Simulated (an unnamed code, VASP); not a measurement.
## One calculation of Be, two programs

Contents of INCAR:

```
SYSTEM = Be
PREC     = Accurate       ! precision mode
ENCUT    = 520            ! plane-wave cutoff, eV
EDIFF    = 1E-7           ! SCF threshold, eV
ISMEAR   = 0              ! smearing method
SIGMA    = 0.15           ! smearing width, eV
LREAL    = .FALSE.        ! projectors in reciprocal space
LASPH    = .TRUE.         ! aspherical terms in the spheres
NELM     = 100            ! most SCF steps
ALGO     = Fast           ! electronic algorithm
ISIF     = 2              ! what is computed and relaxed
LWAVE    = .FALSE.        ! write WAVECAR
LCHARG   = .FALSE.        ! write CHGCAR
GGA      = PS             ! functional
NBANDS   = 9              ! bands
```

The input KPOINTS:

```
regular mesh
0
G
  24 24 14
  0 0 0
```

File POSCAR:

```
Be
1.0
    2.3339945147      0.0000000000      0.0000000000
   -1.1669972574      2.0212985420      0.0000000000
    0.0000000000      0.0000000000      3.6009000000
Be
2
Direct
    0.3333333333      0.6666666667      0.2500000000
    0.6666666667      0.3333333333      0.7500000000
```

Input for the unnamed code:

```yaml
crystal:
  lattice:
    - [2.3339945147, 0.0, 0.0]
    - [-1.1669972574, 2.021298542, 0.0]
    - [0.0, 0.0, 3.6009]
  atoms:
    - { symbol: Be, position: [0.3333333333, 0.6666666667, 0.25] }
    - { symbol: Be, position: [0.6666666667, 0.3333333333, 0.75] }
basis:
  ecutwfc: 420
kpoints:
  mp_grid: { grid: [24, 24, 14] }
hamiltonian:
  xc: pbesol
scf:
  occupations: { method: gaussian, width: 0.15 }
output:
  forces: true
  stress: true
  eigenvalues: true
```

Change from the starting cell: strain +0.015 along x and y, +0.000 along z, atoms carried along.

Alike in both runs: task single point; functional PBEsol; k mesh 24 × 24 × 14; occupations gaussian, width 0.15 eV; no spin polarisation.

```csv
,VASP,unnamed code
version,VASP 6.6.1,unnamed code
potentials or method,"VASP PAW PBE potentials, release 64 (Be)","scalar-relativistic, plane waves, PAW"
plane-wave cutoff (eV),520,420
valence electrons in the cell,4,4
```

```tsv
	VASP	unnamed code	unnamed code less VASP
gap on the k mesh at the Fermi level (eV)	none	none	-
pressure (GPa)	-8.2	-8.5	-0.30
traceless stress, the component that is largest in VASP (GPa)	3.27	3.22	-0.054
```

VASP's potentials were made for PBE, not for PBEsol. A gap of «none» marks a metal or a gap that the smearing closes.

Time and hardware:

|  | unnamed code | VASP |
| --- | --- | --- |
| wall time | 3.5 s | not given |
| run on | 1 thread | 1 core |
| processor | Arm Neoverse V1 | Intel Xeon 6975P-C (Granite Rapids) |
| launch command | `dft run input.yaml --threads 1 --pin off --max-ram 2560MiB --backend cpu --events-out ev --progress --plain --runs-dir out` | `mpirun -np 1 vasp_std > vasp.out` |

Each run was timed once on a shared host, so it is rough. A time includes anything else that the run computed. The unnamed code was a development build.
